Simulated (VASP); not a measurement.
Set up this calculation in VASP 6.6.1, as the native input.

```yaml
Task: single point
Functional: PBEsol
Potentials_or_basis: VASP PAW PBE potentials, release 64 (Mg, Cd, S)
Cutoff: 520 eV
k_mesh: 6 × 6 × 6
Occupations: fermi-dirac, width 0.05 eV
Spin: no spin polarisation
Dipole_correction: no
Further_INCAR_settings: ALGO = Normal; EDIFF = 1e-06; NBANDS = 26
```

The structure of Mg2CdS3 lies in POSCAR:

```
Mg2CdS3
1.0
    5.8279783446     -2.6317284196     -0.8553015999
    5.8277600419      2.6312311744     -0.8551685517
   -0.6531147392      0.0001203698      3.6682100854
Mg Cd S
2 1 3
Direct
    0.6686067714      0.6675665098      0.6617558632
    0.3368317837      0.3356081028      0.3298774933
    0.0026318231      0.0016856070     -0.0041094559
    0.8294818880      0.8286554148      0.3227058507
    0.5026595535      0.5016129868     -0.0042444939
    0.1756235011      0.1747937593      0.6688259188
```

The input as run:

INCAR

```
  ALGO = Normal
  EDIFF = 1E-6
  ENCUT = 520
  GGA = PS
  ISIF = 2
  ISMEAR = -1
  LASPH = True
  LCHARG = False
  LREAL = False
  LWAVE = False
  NBANDS = 26
  NELM = 100
  PREC = Accurate
  SIGMA = 0.05
```

KPOINTS

```
k-points
0
Gamma
  6 6 6
```

Potentials or basis: VASP PAW PBE potentials, release 64 (Mg, Cd, S).

Run with:

```console
$ cat potpaw_PBE.64/Mg/POTCAR potpaw_PBE.64/Cd/POTCAR potpaw_PBE.64/S/POTCAR > POTCAR
$ mpirun -np 1 vasp_std > vasp.out
```

It gave:

The pressure is 0.1 GPa and the largest force is 0.046 eV/Å. The band gap on the k mesh is 1.42 eV (least direct gap 1.52 eV).

Caveat: the PAW data sets were made with another functional, which shifts forces and pressure a little.

Run time: 5.2 min on 1 thread of Intel Xeon 8259CL (shared host), peak memory 0.46 GiB.
